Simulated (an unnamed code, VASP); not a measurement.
**Two plane-wave programs on P**

```xyz
2
Lattice="3.2728 0.0000 0.0000 -1.6364 2.8343 0.0000 0.0000 0.0000 26.1519" Properties=species:S:1:pos:R:3 pbc="T T T"
P     0.0000    1.8896    8.4761
P     1.6364    0.9448    9.6998
```

Alike in both runs: task single point; functional PBE0; k mesh 6 × 6 × 1; no spin polarisation.

|  | VASP | unnamed code |
| --- | --- | --- |
| version | VASP 6.6.1 | unnamed code |
| potentials or method | VASP PAW PBE potentials, release 64 (P) | plane waves, PAW |
| plane-wave cutoff (eV) | 520 | 420 |
| occupations | gaussian, width 0.01 eV | fixed |
| valence electrons in the cell | 10 | 10 |

|  | VASP | unnamed code | unnamed code less VASP |
| --- | --- | --- | --- |
| gap on the k mesh at the Fermi level (eV) | 3.47 | 3.40 | -0.067 |
| rms of the force components (eV/Å) | 0.178 | 0.105 | -0.0735 |

Atom by atom the forces differ by 0.074 eV/Å (rms over components). The unnamed code's warnings: stress exchange threshold loose, stress scf threshold loose.

Time and hardware:

- unnamed code: 10 s of wall time on 1 NVIDIA H100 GPU, with 2 threads of an AMD EPYC 7R13 (Zen 3).

Each time is that of a single run on a shared host, so it is rough. A run may also have computed things that aren't shown. The unnamed code was a development build. These times show the scale of the cost.
